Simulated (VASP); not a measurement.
# BeZn4O (P6/mmm) in VASP: further runs

BeZn4O is run at these levels: PBE; tasks: relaxation of cell and atoms, single point.

Program: VASP 6.6.1. These are calculated values, not measurements. Logs are shortened: lines on timing, memory, paths and dates and some standing lists are left out, and cuts for length are marked.

### 1 The cell of the first run

Symmetry: P6/mmm, No. 191, hexagonal system. The conventional cell has a = 4.207 Å, b = 4.207 Å, c = 5.484 Å, α = 90.00°, β = 90.00°, γ = 120.00°. Within 3.2 Å of Be (site symmetry 6/mmm) lie 6 Zn at 2.43 Å and 2 O at 2.74 Å. Within 3.2 Å of Zn (site symmetry -6m2) lie 3 Be at 2.43 Å and 5 Zn at 2.43 to 2.74 Å. Zn (site symmetry -6m2) has 3 O at 2.43 Å and 5 Zn at 2.43 to 2.74 Å within 3.2 Å. O (site symmetry 6/mmm) has 6 Zn at 2.43 Å and 2 Be at 2.74 Å within 3.2 Å.

The cell was generated, and may not be a known phase.

### 2 Relaxation of cell and atoms, PBE

INCAR

```
SYSTEM = BeZn4O
PREC = Accurate
ENCUT = 600
EDIFF = 1E-6
ISMEAR = 0
SIGMA = 0.1
LREAL = .False.
LASPH = .True.
NELM = 100
ALGO = Normal
ISIF = 3
LWAVE = .False.
LCHARG = .False.
GGA = PE
IBRION = 2
NSW = 100
EDIFFG = -0.01
```

KPOINTS

```
regular mesh
0
Gamma
  12 12 8
  0 0 0
```

POSCAR

```
BeZn4O
1.0
    4.2066230205      0.0000000000      0.0000000000
   -2.1033115102      3.6430423999      0.0000000000
    0.0000000000      0.0000000000      5.4837475250
Be Zn O
1 4 1
Direct
    0.0000000000      0.0000000000      0.0000000000
    0.3333333333      0.6666666667      0.0000000000
    0.6666666667      0.3333333333      0.0000000000
    0.3333333333      0.6666666667      0.5000000000
    0.6666666667      0.3333333333      0.5000000000
    0.0000000000      0.0000000000      0.5000000000
```

Potentials or basis: VASP PAW PBE potentials, release 64 (Be, Zn, O).

Run with:

```sh
$ cat potpaw_PBE.64/Be/POTCAR potpaw_PBE.64/Zn/POTCAR potpaw_PBE.64/O/POTCAR > POTCAR
$ mpirun -np 1 vasp_std > vasp.out
```

OUTCAR:

```text
SYSTEM = BeZn4O
   PREC = Accurate
   ENCUT = 600
   EDIFF = 1E-6
   ISMEAR = 0
   LREAL = .False.
   LASPH = .True.
   NELM = 100
   ISIF = 3
   GGA = PE
   IBRION = 2
   NSW = 100
   EDIFFG = -0.01

 ion  position               nearest neighbor table
   1  0.000  0.000  0.000-   2 2.43   3 2.43   2 2.43   3 2.43   3 2.43   2 2.43
   2  0.333  0.667  0.000-   1 2.43   3 2.43   3 2.43   1 2.43   1 2.43   3 2.43   4 2.74   4 2.74

   3  0.667  0.333  0.000-   1 2.43   2 2.43   2 2.43   1 2.43   1 2.43   2 2.43   5 2.74   5 2.74

   4  0.333  0.667  0.500-   6 2.43   5 2.43   5 2.43   6 2.43   6 2.43   5 2.43   2 2.74   2 2.74

   5  0.667  0.333  0.500-   6 2.43   4 2.43   4 2.43   6 2.43   6 2.43   4 2.43   3 2.74   3 2.74

   6  0.000  0.000  0.500-   4 2.43   5 2.43   4 2.43   5 2.43   5 2.43   4 2.43

  LATTYP: Found a hexagonal cell.
 ALAT       =     4.2066230205
 C/A-ratio  =     1.3035985155

  Lattice vectors:

 A1 = (   4.2066230205,   0.0000000000,   0.0000000000)
 A2 = (  -2.1033115102,   3.6430423999,   0.0000000000)
 A3 = (   0.0000000000,   0.0000000000,   5.4837475250)

Analysis of symmetry for initial positions (statically):
=====================================================================
 Subroutine PRICEL returns:
 Original cell was already a primitive cell.

 Routine SETGRP: Setting up the symmetry group for a
 hexagonal supercell.

 Subroutine GETGRP returns: Found 24 space group operations
 (whereof 24 operations were pure point group operations)
 out of a pool of 24 trial point group operations.

The static configuration has the point symmetry D_6h.

Analysis of symmetry for dynamics (positions and initial velocities):
=====================================================================
 Subroutine PRICEL returns:
 Original cell was already a primitive cell.

 Routine SETGRP: Setting up the symmetry group for a
 hexagonal supercell.

 Subroutine GETGRP returns: Found 24 space group operations
 (whereof 24 operations were pure point group operations)
 out of a pool of 24 trial point group operations.

The dynamic configuration has the point symmetry D_6h.

 Subroutine INISYM returns: Found 24 space group operations
 (whereof 24 operations are pure point group operations),
 and found     1 'primitive' translations

----------------------------------------------------------------------------------------
[... 103 lines left out ...]
   EDIFFG = -.1E-01   stopping-criterion for IOM
   NSW    =    100    number of steps for IOM
   IBRION =      2    ionic relax: 0-MD 1-quasi-New 2-CG
   NFREE  =      1    steps in history (QN), initial steepest desc. (CG)
   ISIF   =      3    stress and relaxation
   ISYM   =      2    0-nonsym 1-usesym 2-fastsym
   POTIM  = 0.5000    time-step for ionic-motion
   TEBEG  =    0.0;   TEEND  =   0.0 temperature during run
   PSTRESS=    0.0 pullay stress
   NELECT =      56.0000    total number of electrons
   NUPDOWN=      -1.0000    fix difference up-down
   EMIN   =  10.00;   EMAX   =-10.00  energy-range for DOS
   EFERMI =   0.00;   METHOD = LEGACY
   ISMEAR =     0;   SIGMA  =   0.10  broadening in eV -4-tet -1-fermi 0-gaus
   EFERMI_NEDOS =   21; number of points for ismear=-14 and -15
   IALGO  =     38    algorithm
   IMIX   =      4    mixing-type and parameters
     AMIX     =   0.40;   BMIX     =  1.00
     AMIX_MAG =   1.60;   BMIX_MAG =  1.00
  volume/ion in A,a.u.               =      14.01        94.52
  Fermi-wavevector in a.u.,A,eV,Ry     =   1.429922  2.702161 27.819527  2.044678
  Thomas-Fermi vector in A             =   2.549823
   LORBIT       =      0    0 simple, 1 ext, 2 COOP (PROOUT), +10 PAW based schemes
   GGA     = PE    functional components
   LHFCALC =     F    Hartree Fock is set to
   AEXX    =    0.0000 exact exchange contribution
   IVDW    =     0    specifies the selected vdW correction
   LEPSILON=     F    determine dielectric tensor
   LRPA    =     F    only Hartree local field effects (RPA)
 conjugate gradient relaxation of ions
 non-spin polarized calculation
 Gauss-broadening in eV      SIGMA  =   0.10
  energy-cutoff  :      600.00
  volume of cell :       84.04
 maximum number of plane-waves:      2878
 NGX is ok and might be reduce to    36

--------------------------------------- Ionic step        1  -------------------------------------------

 number of electron      55.9999967 magnetization

 Free energy of the ion-electron system (eV)
  ---------------------------------------------------
  ext. energy  EPLUGINS =         0.00000000
  ---------------------------------------------------
  free energy    TOTEN  =       -12.08376200 eV

  energy without entropy =      -12.06928794  energy(sigma->0) =      -12.07652497

------------------------ aborting loop because EDIFF is reached ----------------------------------------

  FORCE on cell =-STRESS in cart. coord.  units (eV):
  Direction    XX          YY          ZZ          XY          YZ          ZX
  --------------------------------------------------------------------------------------
  -------------------------------------------------------------------------------------
  Total        0.2589581      0.2589581      0.1403907      0.0000000      0.0000000      0.0000000
  in kB        4.9370196      4.9370196      2.6765393      0.0000000      0.0000000      0.0000000
  external PRESSURE =       4.1835261 kB  Pullay stress =       0.0000000 kB
[... 147 lines left out ...]
--------------------------------------- Ionic step        5  -------------------------------------------

 number of electron      55.9999965 magnetization

 Free energy of the ion-electron system (eV)
  ---------------------------------------------------
  ext. energy  EPLUGINS =         0.00000000
  ---------------------------------------------------
  free energy    TOTEN  =       -12.08433502 eV

  energy without entropy =      -12.06961262  energy(sigma->0) =      -12.07697382

 E-fermi :   2.5215     XC(G=0): -10.8918

 val. band max:        2.5187425034   @ k =   0.4167   0.0000   0.2500
 cond. band min:       2.5266476824   @ k =   0.2500   0.0000   0.2500
 fundamental gap:      0.0079051790
 Fermi energy:         2.5215030794

 k-point     1 :       0.0000    0.0000    0.0000
  band No.  band energies     occupation
      1     -15.0778      2.00000
      2      -6.2687      2.00000
      3      -5.4589      2.00000
      4      -5.2338      2.00000
      5      -5.2338      2.00000
      6      -5.1885      2.00000
[... 853 lines left out ...]
     32       6.6706      0.00000
     33       7.0988      0.00000

 [... further k-points ...]
[... 5 lines left out ...]
  --------------------------------------------------------------------------------------
  -------------------------------------------------------------------------------------
  Total       -0.0513000     -0.0513000      0.0459975     -0.0000000     -0.0000000      0.0000000
  in kB       -0.9727703     -0.9727703      0.8722216     -0.0000000     -0.0000000      0.0000000
  external PRESSURE =      -0.3577730 kB  Pullay stress =       0.0000000 kB
[... 21 lines left out ...]
  FREE ENERGIE OF THE ION-ELECTRON SYSTEM (eV)
  ---------------------------------------------------
  free  energy   TOTEN  =       -12.0843350169 eV

  energy  without entropy=      -12.0696126170  energy(sigma->0) =      -12.07697382

 reached required accuracy - stopping structural energy minimisation
```

OSZICAR:

```text
N       E                     dE             d eps       ncg     rms          rms(c)
DAV:   1     0.416586151556E+03    0.41659E+03   -0.30706E+04  6278   0.273E+03
DAV:   2     0.322210226368E+02   -0.38437E+03   -0.37705E+03  6310   0.494E+02
DAV:   3    -0.134924648064E+02   -0.45713E+02   -0.44764E+02  7216   0.156E+02
[... 41 lines left out ...]
DAV:   1    -0.120843484100E+02   -0.17164E-04   -0.17557E-04  7448   0.181E-01    0.275E-02
DAV:   2    -0.120843378252E+02    0.10585E-04   -0.76490E-05  7764   0.113E-01    0.129E-02
DAV:   3    -0.120843361766E+02    0.16486E-05   -0.22035E-05  6688   0.391E-02    0.967E-03
DAV:   4    -0.120843350181E+02    0.11585E-05   -0.45216E-06  5010   0.263E-02    0.365E-03
DAV:   5    -0.120843350169E+02    0.12242E-08   -0.82530E-07  3220   0.112E-02
   5 F= -.12084335E+02 E0= -.12076974E+02  d E =-.573017E-03
```

CONTCAR:

```text
BeZn4O
   1.00000000000000
     4.2155569649589388    0.0000000000001226    0.0000000000000000
    -2.1077784824292571    3.6507794227573953    0.0000000000000000
     0.0000000000000000    0.0000000000000000    5.4900613984827400
  Be              Zn              O
     1     4     1
Direct
     0.0000000000000000    0.0000000000000000    0.0000000000000000
     0.3333333332999970    0.6666666667000030    0.0000000000000000
     0.6666666667000030    0.3333333332999970    0.0000000000000000
     0.3333333332999970    0.6666666667000030    0.5000000000000000
     0.6666666667000030    0.3333333332999970    0.5000000000000000
     0.0000000000000000    0.0000000000000000    0.5000000000000000

  0.00000000E+00  0.00000000E+00  0.00000000E+00
  0.00000000E+00  0.00000000E+00  0.00000000E+00
  0.00000000E+00  0.00000000E+00  0.00000000E+00
  0.00000000E+00  0.00000000E+00  0.00000000E+00
  0.00000000E+00  0.00000000E+00  0.00000000E+00
  0.00000000E+00  0.00000000E+00  0.00000000E+00
```

Wall time 24 min (1 thread of Intel Xeon Platinum 8259CL at 2.50GHz (Skylake/Cascade Lake), shared host); peak memory 0.44 GiB.

What came out:

```yaml
Free_energy: -12.0843 eV
Relaxed_volume: 14.08 Å³/atom
Relaxed_cell: a = 4.216 Å, b = 4.216 Å, c = 5.490 Å, α = 90.00°, β = 90.00°, γ = 120.00°
Space_group_after_relaxing_to_0.1_Å: P6/mmm (No. 191)
Energy_gained_by_relaxing: 0.1 meV/atom
Ionic_steps: 5
Pressure_after_relaxing: 0.0 GPa
Band_gap_on_the_k_mesh: zero (bands 28 and 29 overlap by 2.82 eV)
```

Stress tensor (GPa, compression positive):
```
-0.10  0.00  0.00
 0.00 -0.10  0.00
 0.00  0.00  0.09
```

Step by step:
| step | energy change (eV) | largest force (eV/Å) | pressure (GPa) | volume (Å³) |
| --- | --- | --- | --- | --- |
| 1 | 0.0000 | 0.0000 | 0.42 | 84.04 |
| 2 | -0.0006 | 0.0000 | 0.05 | 84.48 |
| 3 | -0.0005 | 0.0000 | -0.04 | 84.55 |
| 4 | -0.0006 | 0.0000 | -0.07 | 84.50 |
| 5 | -0.0006 | 0.0000 | -0.04 | 84.49 |

Final structure:
```
CELL_PARAMETERS angstrom
4.21556 0.00000 0.00000
-2.10778 3.65078 0.00000
0.00000 0.00000 5.49006
ATOMIC_POSITIONS crystal
Be 0.00000 0.00000 0.00000
Zn 0.33333 0.66667 0.00000
Zn 0.66667 0.33333 0.00000
Zn 0.33333 0.66667 0.50000
Zn 0.66667 0.33333 0.50000
O 0.00000 0.00000 0.50000
```

### 3 Single point, PBE, collinear spin, ferromagnetic start

This run uses another cell than the first one, of 12.13 Å³/atom.

INCAR

```
PREC = Accurate
ENCUT = 600
EDIFF = 1E-6
ISMEAR = 0
SIGMA = 0.1
LREAL = F
LASPH = T
NELM = 200
ALGO = Normal
ISIF = 2
LWAVE = F
LCHARG = F
ISPIN = 2
MAGMOM = 0 0 0 0 0 1
LORBIT = 11
GGA = PE
NBANDS = 41
GGA_COMPAT = F
```

KPOINTS

```
regular mesh
0
Gamma
  6 6 4
```

POSCAR

```
BeZn4O
1.0
    4.1573599300      0.0000000000      0.0000000000
   -2.0786799600      3.6003793100      0.0000000000
    0.0000000000      0.0000000000      4.8637883200
Be Zn O
1 4 1
Direct
    0.0000000000      0.0000000000      0.0000000000
    0.3333333300      0.6666666700      0.0000000000
    0.6666666700      0.3333333300      0.0000000000
    0.3333333300      0.6666666700      0.5000000000
    0.6666666700      0.3333333300      0.5000000000
    0.0000000000      0.0000000000      0.5000000000
```

Potentials or basis: VASP PAW PBE potentials, release 64 (Be, Zn, O).

Run with:

```sh
$ cat potpaw_PBE.64/Be/POTCAR potpaw_PBE.64/Zn/POTCAR potpaw_PBE.64/O/POTCAR > POTCAR
$ mpirun -np 1 vasp_std > vasp.out
```

OUTCAR:

```text
PREC = Accurate
   ENCUT = 600
   EDIFF = 1E-6
   ISMEAR = 0
   LREAL = F
   LASPH = T
   NELM = 200
   ISIF = 2
   ISPIN = 2
   LORBIT = 11
   GGA = PE

 ion  position               nearest neighbor table
   1  0.000  0.000  0.000-   2 2.40   3 2.40   2 2.40   3 2.40   3 2.40   2 2.40
   2  0.333  0.667  0.000-   1 2.40   3 2.40   3 2.40   1 2.40   1 2.40   3 2.40   4 2.43   4 2.43

   3  0.667  0.333  0.000-   1 2.40   2 2.40   2 2.40   1 2.40   1 2.40   2 2.40   5 2.43   5 2.43

   4  0.333  0.667  0.500-   6 2.40   5 2.40   5 2.40   6 2.40   6 2.40   5 2.40   2 2.43   2 2.43

   5  0.667  0.333  0.500-   6 2.40   4 2.40   4 2.40   6 2.40   6 2.40   4 2.40   3 2.43   3 2.43

   6  0.000  0.000  0.500-   4 2.40   5 2.40   4 2.40   5 2.40   5 2.40   4 2.40

  LATTYP: Found a hexagonal cell.
 ALAT       =     4.1573599300
 C/A-ratio  =     1.1699223550

  Lattice vectors:

 A1 = (   4.1573599300,   0.0000000000,   0.0000000000)
 A2 = (  -2.0786799600,   3.6003793100,   0.0000000000)
 A3 = (   0.0000000000,   0.0000000000,   4.8637883200)

Analysis of symmetry for initial positions (statically):
=====================================================================
 Subroutine PRICEL returns:
 Original cell was already a primitive cell.

 Routine SETGRP: Setting up the symmetry group for a
 hexagonal supercell.

 Subroutine GETGRP returns: Found 24 space group operations
 (whereof 24 operations were pure point group operations)
 out of a pool of 24 trial point group operations.

The static configuration has the point symmetry D_6h.

Analysis of symmetry for dynamics (positions and initial velocities):
=====================================================================
 Subroutine PRICEL returns:
 Original cell was already a primitive cell.

 Routine SETGRP: Setting up the symmetry group for a
 hexagonal supercell.

 Subroutine GETGRP returns: Found 24 space group operations
 (whereof 24 operations were pure point group operations)
[... 181 lines left out ...]
  band No.  band energies     occupation
      1     -14.2398      1.00000
      2      -5.8749      1.00000
      3      -5.0289      1.00000
      4      -4.7025      1.00000
      5      -4.7025      1.00000
      6      -4.6801      1.00000
[... 892 lines left out ...]
     39      13.8923      0.00000
     40      13.8923      0.00000
 Fermi energy:         3.6899831688

 spin component 2

 k-point     1 :       0.0000    0.0000    0.0000
  band No.  band energies     occupation
      1     -14.2344      1.00000
      2      -5.8740      1.00000
      3      -5.0287      1.00000
      4      -4.7022      1.00000
      5      -4.7022      1.00000
      6      -4.6796      1.00000
[... 892 lines left out ...]
     39      13.8935      0.00000
     40      13.8935      0.00000
 [bands above 40 left out]

------------------------ aborting loop because EDIFF is reached ----------------------------------------

  FORCE on cell =-STRESS in cart. coord.  units (eV):
  Direction    XX          YY          ZZ          XY          YZ          ZX
  --------------------------------------------------------------------------------------
  -------------------------------------------------------------------------------------
  Total        4.2416870      4.2416870      8.2092234      0.0000000      0.0000000     -0.0000000
  in kB       93.3487812     93.3487811    180.6642035      0.0000001      0.0000000     -0.0000000
  external PRESSURE =     122.4539220 kB  Pullay stress =       0.0000000 kB

 VOLUME and BASIS-vectors are now :
 -----------------------------------------------------------------------------
  energy-cutoff  :      600.00
  volume of cell :       72.80
      direct lattice vectors                 reciprocal lattice vectors
     4.157359930  0.000000000  0.000000000     0.240537268  0.138874256  0.000000000
    -2.078679960  3.600379310  0.000000000     0.000000000  0.277748513  0.000000000
     0.000000000  0.000000000  4.863788320     0.000000000  0.000000000  0.205601053

 POSITION                                       TOTAL-FORCE (eV/Angst)
 -----------------------------------------------------------------------------------
      0.00000      0.00000      0.00000        -0.000000      0.000000      0.000000
     -0.00000      2.40025      0.00000         0.000000      0.000000      0.000000
      2.07868      1.20013      0.00000        -0.000000      0.000000      0.000000
     -0.00000      2.40025      2.43189         0.000000     -0.000000      0.000000
      2.07868      1.20013      2.43189        -0.000000      0.000000      0.000000
      0.00000      0.00000      2.43189        -0.000000      0.000000      0.000000
 -----------------------------------------------------------------------------------
    total drift:                                0.000000     -0.000000     -0.000000

  FREE ENERGIE OF THE ION-ELECTRON SYSTEM (eV)
  ---------------------------------------------------
  free  energy   TOTEN  =       -11.6604945442 eV

  energy  without entropy=      -11.6447699434  energy(sigma->0) =      -11.65263224

 total charge

# of ion       s       p       d       tot
------------------------------------------
    1        0.392   0.468   0.000   0.860
    2        0.686   0.654   9.691  11.031
    3        0.686   0.654   9.691  11.031
    4        0.627   0.419   9.765  10.811
    5        0.627   0.419   9.765  10.811
    6        1.605   3.244   0.000   4.849
--------------------------------------------------
tot          4.623   5.858  38.912  49.392

 magnetization (x)

# of ion       s       p       d       tot
------------------------------------------
    1       -0.000  -0.000   0.000  -0.000
    2       -0.000   0.000   0.000   0.000
    3       -0.000   0.000   0.000   0.000
    4        0.001   0.000   0.000   0.001
    5        0.001   0.000   0.000   0.001
    6        0.000   0.004   0.000   0.004
--------------------------------------------------
tot          0.001   0.004   0.000   0.006
```

OSZICAR:

```text
N       E                     dE             d eps       ncg     rms          rms(c)
DAV:   1     0.466689083028E+03    0.46669E+03   -0.28363E+04  3492   0.228E+03
DAV:   2     0.423128340517E+02   -0.42438E+03   -0.39933E+03  3452   0.469E+02
DAV:   3    -0.127643073179E+02   -0.55077E+02   -0.53466E+02  3836   0.153E+02
DAV:   4    -0.145093009536E+02   -0.17450E+01   -0.17370E+01  3812   0.282E+01
DAV:   5    -0.145165051864E+02   -0.72042E-02   -0.72031E-02  3924   0.174E+00    0.125E+01
DAV:   6    -0.126031586989E+02    0.19133E+01   -0.14067E+01  5099   0.632E+01    0.106E+01
DAV:   7    -0.117151685530E+02    0.88799E+00   -0.67388E+00  4438   0.198E+01    0.416E+00
DAV:   8    -0.116713560380E+02    0.43813E-01   -0.72741E-01  3628   0.601E+00    0.189E+00
DAV:   9    -0.116616899133E+02    0.96661E-02   -0.49444E-02  4247   0.206E+00    0.547E-01
DAV:  10    -0.116603952497E+02    0.12947E-02   -0.12149E-02  4113   0.159E+00    0.137E-01
DAV:  11    -0.116605011214E+02   -0.10587E-03   -0.15596E-03  3763   0.456E-01    0.830E-02
DAV:  12    -0.116604825346E+02    0.18587E-04   -0.24092E-04  4452   0.116E-01    0.269E-02
DAV:  13    -0.116604936529E+02   -0.11118E-04   -0.40491E-05  4461   0.959E-02    0.935E-03
DAV:  14    -0.116604943613E+02   -0.70840E-06   -0.12143E-05  3888   0.354E-02    0.508E-03
DAV:  15    -0.116604945442E+02   -0.18297E-06   -0.17044E-06  2532   0.807E-03
   1 F= -.11660495E+02 E0= -.11652632E+02  d E =-.157246E-01  mag=     0.0072
```

Run time: 3.5 min. Hardware: 1 thread of Oxide Virtual Turin-like, shared host; peak memory 0.29 GiB.

Results:

```yaml
Free_energy: -11.6605 eV
Pressure: 12.2 GPa
Band_gap_on_the_k_mesh: zero (filled and empty bands overlap)
Net_moment: 0.01 μB per cell
Valence_electrons_inside_the_program's_atomic_spheres: Be 0.86; Zn 11.03, 10.81 (each value once); O 4.85
```

Stress tensor (GPa, compression positive):
```
 9.33  0.00  0.00
 0.00  9.33  0.00
 0.00  0.00 18.07
```

Caveat: the stress differs along the axes, from 9 to 18 GPa.

(Continued in part 2 of 2.)

The gap in the log of VASP goes by the Fermi energy; the results here count the filled bands.